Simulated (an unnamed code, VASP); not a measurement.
SnSe in VASP and in the unnamed code

```
CELL_PARAMETERS angstrom
0.00000 2.59347 2.59347
2.59347 0.00000 2.59347
2.59347 2.59347 0.00000
ATOMIC_POSITIONS crystal
Sn 0.00000 0.00000 0.00000
Se 0.50000 0.50000 0.50000
```

Change from the starting cell: volume scaled by 0.64, PAW files.

Alike in both runs: task single point; functional r2SCAN; k mesh 12 × 12 × 12; occupations fermi-dirac, width 0.1 eV; no spin polarisation.

```csv
,VASP,unnamed code
version,VASP 6.6.1,unnamed code
potentials or method,"VASP PAW PBE potentials, release 64 (Sn_d, Se)","PAW with the unnamed code's default frozen-core files, scalar-relativistic"
plane-wave cutoff (eV),520,500
valence electrons in the cell,20,30
```

The unnamed code gave:

| Item | Value |
| --- | --- |
| pressure (GPa) | 60.9 |

Question: What did VASP give for the same quantities?

Answer: Pressure (GPa): 61.3.

VASP's potentials were made for PBE, not for r2SCAN. Both programs put the cell under a high pressure, so it lies far from rest at this level. VASP's potentials hold 20 valence electrons a cell and the unnamed code's 30, so a difference there can come from the potentials and not from the codes.

Noted on VASP's run: the cell as given lies far from equilibrium.

How long it took:

- unnamed code: 4.3 s of wall time on 1 thread of an Intel Xeon 6975P-C (Granite Rapids), started by `dft run input.yaml --threads 1 --pin off --max-ram 2048MiB --backend cpu --events-out ev --progress --plain --runs-dir out`.

Each run was timed once on a host shared with other jobs, which can slow it. A run may also have computed things that aren't shown. The unnamed code was a development build. These times show the scale of the cost.
